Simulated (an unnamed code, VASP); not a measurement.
MoS2 in VASP and in the unnamed code

```xyz
3
Lattice="1.6023 0.9251 6.2039 -1.6023 0.9251 6.2039 0.0000 -1.8502 6.2039" Properties=species:S:1:pos:R:3 pbc="T T T"
Mo    0.0000    0.0000    0.0000
S     0.0000    0.0000   13.9290
S     0.0000    0.0000   10.8860
```

Change from the starting cell: volume scaled by 1.04, crystal datasets.

Alike in both runs: task electric field gradients; functional PBEsol; k mesh 13 × 13 × 13; occupations fermi-dirac, width 0.05 eV; no spin polarisation.

|  | VASP | unnamed code |
| --- | --- | --- |
| version | VASP 6.6.1 | unnamed code |
| potentials or method | VASP PAW PBE potentials, release 64 (Mo_sv, S), cutoff 520 eV | all-electron PAW with datasets made for the crystal, scalar-relativistic |

|  | VASP | unnamed code | unnamed code less VASP |
| --- | --- | --- | --- |
| pressure (GPa) | -1.9 | -1.8 | +0.03 |
| traceless stress, the component that is largest in VASP (GPa) | 4.51 | 4.52 | +0.009 |
| rms of the force components (eV/Å) | 0.148 | 0.148 | -0.0002 |
| size of Vzz on the site where it differs most (V/Å²) | 89.1 | 87.1 | -2.04 |

VASP's potentials were made for PBE, not for PBEsol. Atom by atom the forces differ by 0.000 eV/Å (rms over components). The unnamed code ran all-electron here, and VASP with PAW potentials.

Run times:

- unnamed code: 57 s of wall time on 1 thread of an Intel Xeon Platinum 8488C (Sapphire Rapids), started by `dft run input.yaml --threads 1 --pin off --max-ram 6144MiB --backend cpu --events-out ev --progress --plain --runs-dir out`.

Each time is that of a single run on a shared host, so it is rough. A run may also have computed things that aren't shown. The unnamed code was a development build.
